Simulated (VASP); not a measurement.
# CoO (P1) in VASP: notebook, part 2 of 2

VASP 6.6.1. Earlier steps stand in the parts before.

### Step 4. Single point, PBEsol

The input, INCAR:

```
SYSTEM = CoO
PREC = Accurate
ENCUT = 520
EDIFF = 1E-6
ISMEAR = -1
SIGMA = 0.17
LREAL = .FALSE.
LASPH = .TRUE.
NELM = 120
ALGO = Normal
ISIF = 2
LWAVE = .FALSE.
LCHARG = .FALSE.
GGA = PS
NBANDS = 74
GGA_COMPAT = .FALSE.
```

The input, KPOINTS:

```
Automatic mesh
0
G
  3 3 3
  0 0 0
```

The input, POSCAR:

```
CoO
1.0
   -3.2044400000     -1.8500840000      5.1329420000
    3.2044400000     -1.8500840000      5.1329420000
    0.0000000000      3.7001680000      5.1329420000
Co O
8 8
Direct
    0.9372306192      1.0357189667      0.8459406334
    0.5278424825      0.5244409521      0.4826842311
    0.4666598309      0.5403388513      0.9069134563
    1.1351028329      1.0594577904      0.2254550324
    0.6318726989      1.0519148903      0.2725953195
    1.0041089849      0.5212477049      0.9354542837
    1.1764327448      0.5087029698      0.4111279876
    0.5502734974      1.0333220176      0.8466871571
    0.5262437282      0.3569473769      0.2380372276
    0.9070447072      0.8822665868      0.7125287814
    1.0093613209      0.8534838509      0.2199954291
    0.3563350403      0.3904439642      0.7983972316
    0.9321352657      0.3584624867      0.6454069794
    0.4934039402      0.8536852999      0.2522664511
    0.4367407903      0.9035930328      0.7493254795
    0.8769688936      0.3638059073      0.2579173721
```

Potentials or basis: VASP PAW PBE potentials, release 64 (Co, O).

On the command line:

```sh
$ cat potpaw_PBE.64/Co/POTCAR potpaw_PBE.64/O/POTCAR > POTCAR
$ mpirun -np 1 vasp_std > vasp.out
```

OUTCAR:

```text
SYSTEM = CoO
   PREC = Accurate
   ENCUT = 520
   EDIFF = 1E-6
   ISMEAR = -1
   LREAL = .FALSE.
   LASPH = .TRUE.
   NELM = 120
   ISIF = 2
   GGA = PS

 ion  position               nearest neighbor table
   1  0.937  0.036  0.846-  10 1.68  13 1.80  11 2.24   8 2.45   5 2.46   6 2.86
   2  0.528  0.524  0.483-  12 1.74  14 1.85  16 2.02   9 2.27   7 2.53   3 2.56   8 2.81
   3  0.467  0.540  0.907-  12 1.90  15 1.96   9 1.96   2 2.56   7 2.76   5 2.87   6 2.90
   4  0.135  0.059  0.225-  16 1.85  11 1.85  14 2.04   6 2.55   8 2.55   7 3.00   5 3.07
   5  0.632  0.052  0.273-   9 1.64  14 1.92  11 2.03   1 2.46  15 2.50   3 2.87   8 3.04   7 3.05
                             4 3.07
   6  0.004  0.521  0.935-  16 1.73  12 1.85  10 1.98   4 2.55   1 2.86   3 2.90   7 2.98
   7  0.176  0.509  0.411-  13 1.82   9 1.90  11 1.94   2 2.53   3 2.76   6 2.98   4 3.00   5 3.05

   8  0.550  0.033  0.847-  15 1.75  10 1.88  12 1.92  14 2.16   1 2.45   4 2.55   2 2.81   5 3.04

   9  0.526  0.357  0.238-   5 1.64   7 1.90   3 1.96   2 2.27
  10  0.907  0.882  0.713-   1 1.68   8 1.88   6 1.98
  11  0.009  0.853  0.220-   4 1.85   7 1.94   5 2.03   1 2.24
  12  0.356  0.390  0.798-   2 1.74   6 1.85   3 1.90   8 1.92
  13  0.932  0.358  0.645-   1 1.80   7 1.82
  14  0.493  0.854  0.252-   2 1.85   5 1.92   4 2.04   8 2.16
  15  0.437  0.904  0.749-   8 1.75   3 1.96   5 2.50
  16  0.877  0.364  0.258-   6 1.73   4 1.85   2 2.02

  LATTYP: Found a trigonal (rhomboedric) cell.
 ALAT       =     6.3275856451
 COS(alpha) =     0.4870698591

  Lattice vectors:

 A1 = (  -3.2044400000,  -1.8500840000,   5.1329420000)
 A2 = (   3.2044400000,  -1.8500840000,   5.1329420000)
 A3 = (   0.0000000000,   3.7001680000,   5.1329420000)

Analysis of symmetry for initial positions (statically):
=====================================================================
 Subroutine PRICEL returns:
 Original cell was already a primitive cell.

 Routine SETGRP: Setting up the symmetry group for a
 trigonal (rhombohedral) supercell.

 Subroutine GETGRP returns: Found  1 space group operations
 (whereof  1 operations were pure point group operations)
 out of a pool of 12 trial point group operations.

The static configuration has the point symmetry C_1 .

Analysis of symmetry for dynamics (positions and initial velocities):
=====================================================================
 Subroutine PRICEL returns:
 Original cell was already a primitive cell.

 Routine SETGRP: Setting up the symmetry group for a
 trigonal (rhombohedral) supercell.

 Subroutine GETGRP returns: Found  1 space group operations
 (whereof  1 operations were pure point group operations)
 out of a pool of 12 trial point group operations.

The dynamic configuration has the point symmetry C_1 .

 Subroutine INISYM returns: Found  1 space group operations
 (whereof  1 operations are pure point group operations),
 and found     1 'primitive' translations

----------------------------------------------------------------------------------------

                                     Primitive cell

  volume of cell :     182.5834

  direct lattice vectors                    reciprocal lattice vectors
    -3.204440000 -1.850084000  5.132942000    -0.156033504 -0.090086000  0.064940016
     3.204440000 -1.850084000  5.132942000     0.156033504 -0.090086000  0.064940016
     0.000000000  3.700168000  5.132942000     0.000000000  0.180171999  0.064940016

[... 81 lines left out ...]
  0.333333  0.333333 -0.333333      2.000000
   k-points           NKPTS =     14   k-points in BZ     NKDIM =     14   number of bands    NBANDS=     74
   number of dos      NEDOS =    301   number of ions     NIONS =     16
   total plane-waves  NPLWV = 110592
   dimension x,y,z NGX =    48 NGY =   48 NGZ =   48
   dimension x,y,z NGXF=    96 NGYF=   96 NGZF=   96
   ions per type =               8   8
   NGX,Y,Z   is equivalent  to a cutoff of  12.61, 12.61, 12.61 a.u.
   NGXF,Y,Z  is equivalent  to a cutoff of  25.22, 25.22, 25.22 a.u.
 SYSTEM =  CoO
   PREC   = accura    normal or accurate (medium, high low for compatibility)
   ISTART =      0    job   : 0-new  1-cont  2-samecut
   ICHARG =      2    charge: 1-file 2-atom 10-const
   ISPIN  =      1    spin polarized calculation?
   LNONCOLLINEAR =      F non collinear calculations
   LSORBIT =      F    spin-orbit coupling
   LASPH  =      T    aspherical Exc in radial PAW
   ENCUT  =  520.0 eV  38.22 Ry    6.18 a.u.  11.77 11.77 11.77*2*pi/ulx,y,z
   NELM   =    120;   NELMIN=  2; NELMDL= -5     # of ELM steps
   EDIFF  = 0.1E-05   stopping-criterion for ELM
   LREAL  =      F    real-space projection
   EDIFFG = 0.1E-04   stopping-criterion for IOM
   NSW    =      0    number of steps for IOM
   IBRION =     -1    ionic relax: 0-MD 1-quasi-New 2-CG
   NFREE  =      0    steps in history (QN), initial steepest desc. (CG)
   ISIF   =      2    stress and relaxation
   ISYM   =      2    0-nonsym 1-usesym 2-fastsym
   POTIM  = 0.5000    time-step for ionic-motion
   TEBEG  =    0.0;   TEEND  =   0.0 temperature during run
   PSTRESS=    0.0 pullay stress
   NELECT =     120.0000    total number of electrons
   NUPDOWN=      -1.0000    fix difference up-down
   EMIN   =  10.00;   EMAX   =-10.00  energy-range for DOS
   EFERMI =   0.00;   METHOD = LEGACY
   ISMEAR =    -1;   SIGMA  =   0.17  broadening in eV -4-tet -1-fermi 0-gaus
   EFERMI_NEDOS =   21; number of points for ismear=-14 and -15
   IALGO  =     38    algorithm
   IMIX   =      4    mixing-type and parameters
     AMIX     =   0.40;   BMIX     =  1.00
     AMIX_MAG =   1.60;   BMIX_MAG =  1.00
  volume/ion in A,a.u.               =      11.41        77.01
  Fermi-wavevector in a.u.,A,eV,Ry     =   1.423360  2.689761 27.564785  2.025955
  Thomas-Fermi vector in A             =   2.543966
   LORBIT       =      0    0 simple, 1 ext, 2 COOP (PROOUT), +10 PAW based schemes
   GGA     = PS    functional components
   LHFCALC =     F    Hartree Fock is set to
   AEXX    =    0.0000 exact exchange contribution
   IVDW    =     0    specifies the selected vdW correction
   LEPSILON=     F    determine dielectric tensor
   LRPA    =     F    only Hartree local field effects (RPA)
 non-spin polarized calculation
  energy-cutoff  :      520.00
  volume of cell :      182.58
 maximum number of plane-waves:      4939
   NGX = 23   NGY = 23   NGZ = 23

 number of electron     120.0000012 magnetization

 Free energy of the ion-electron system (eV)
  ---------------------------------------------------
  ext. energy  EPLUGINS =         0.00000000
  ---------------------------------------------------
  free energy    TOTEN  =      -109.07140150 eV

  energy without entropy =     -106.84587253  energy(sigma->0) =     -107.95863702

 E-fermi :   5.4972     XC(G=0): -11.5108

 val. band max:        5.4732838596   @ k =   0.3333   0.0000  -0.3333
 cond. band min:       5.5012732094   @ k =  -0.0000   0.3333   0.0000
 fundamental gap:      0.0279893498
 Fermi energy:         5.4971944929

 k-point     1 :       0.0000    0.0000    0.0000
  band No.  band energies     occupation
      1     -15.3257      2.00000
      2     -14.7181      2.00000
      3     -14.1822      2.00000
      4     -13.6114      2.00000
      5     -13.4392      2.00000
      6     -13.4084      2.00000
[... 1039 lines left out ...]
     71       6.4920      0.00573
     72       6.7323      0.00140
 [bands above 72 left out]

------------------------ aborting loop because EDIFF is reached ----------------------------------------

  FORCE on cell =-STRESS in cart. coord.  units (eV):
  Direction    XX          YY          ZZ          XY          YZ          ZX
  --------------------------------------------------------------------------------------
  -------------------------------------------------------------------------------------
  Total      -20.1731103    -15.5029389     -5.7643372      3.0315633      0.8162085      1.6945094
  in kB     -177.0199637   -136.0389962    -50.5823222     26.6021061      7.1622672     14.8693971
  external PRESSURE =    -121.2137607 kB  Pullay stress =       0.0000000 kB

 VOLUME and BASIS-vectors are now :
 -----------------------------------------------------------------------------
  energy-cutoff  :      520.00
  volume of cell :      182.58
      direct lattice vectors                 reciprocal lattice vectors
    -3.204440000 -1.850084000  5.132942000    -0.156033504 -0.090086000  0.064940016
     3.204440000 -1.850084000  5.132942000     0.156033504 -0.090086000  0.064940016
     0.000000000  3.700168000  5.132942000     0.000000000  0.180171999  0.064940016

 POSITION                                       TOTAL-FORCE (eV/Angst)
 -----------------------------------------------------------------------------------
     -2.88884      1.33008      9.33626         0.094755     -0.340572      2.934102
     -0.01090     -0.16080      7.87890        -0.783178     -1.738943     -0.639219
      0.23610      1.49270      9.82400         0.143975     -0.594102      0.748368
     -0.24240      0.47427      2.15592         0.144898      0.708432      0.108963
     -1.85844     -0.25642      4.90906        -2.920626      1.029121     -2.287970
      1.65714      2.48938      7.49826         0.278517     -1.409147      0.121005
[... 8 lines left out ...]
      1.49600      0.29290     10.72610        -0.853570      0.410115     -1.271251
     -1.64440     -1.34120      7.69270        -0.703833      0.125105      0.547004
 -----------------------------------------------------------------------------------
    total drift:                               -0.000364     -0.000997      0.000044

  FREE ENERGIE OF THE ION-ELECTRON SYSTEM (eV)
  ---------------------------------------------------
  free  energy   TOTEN  =      -109.0714015028 eV

  energy  without entropy=     -106.8458725288  energy(sigma->0) =     -107.95863702
```

It took 5.9 min on 1 thread of AMD EPYC 9R45 (Zen 5), shared host; peak memory 0.36 GiB.

Results:

| Property | Result |
| --- | --- |
| Free energy | -109.0714 eV |
| Pressure | -12.1 GPa |
| Largest force | 4.089 eV/Å |
| Band gap on the k mesh | zero (band 60 reaches 5.51 eV, above the bottom of band 61 at 5.47 eV) |

Forces on the atoms (eV/Å):
```
Co   0.095 -0.341  2.934
Co  -0.783 -1.739 -0.639
Co   0.144 -0.594  0.748
Co   0.145  0.708  0.109
Co  -2.921  1.029 -2.288
Co   0.279 -1.409  0.121
Co   0.529 -0.260 -0.657
Co  -0.147  0.345  0.432
O    4.045 -0.588  0.125
O   -0.752  0.958 -1.679
O    0.362  0.317  0.058
O   -0.126  0.845  0.718
O   -0.330  0.218  0.698
O    1.018 -0.025  0.044
O   -0.854  0.410 -1.271
O   -0.704  0.125  0.547
```

Stress tensor (GPa, compression positive):
```
-17.70   2.66   1.49
  2.66 -13.60   0.72
  1.49   0.72  -5.06
```

Levels at points of the mesh, in eV from the Fermi level:
```tsv
k point	band 56	band 57	band 58	band 59	band 60	band 61	band 62	band 63	band 64	band 65
(0.00, 0.00, 0.00)	-0.34	-0.33	-0.22	-0.18	-0.10	0.08	0.10	0.25	0.39	0.47
```

Caveat: the k points lie up to 0.40 Å⁻¹ apart; the PAW data sets were made with another functional, which shifts forces and pressure a little; the run has no spin polarisation; semilocal functionals often make such compounds metallic where correlation or magnetic order opens a gap, which also shifts bond lengths. Spin polarisation is off, so any magnetic state and its effect on volume and gap are missing.
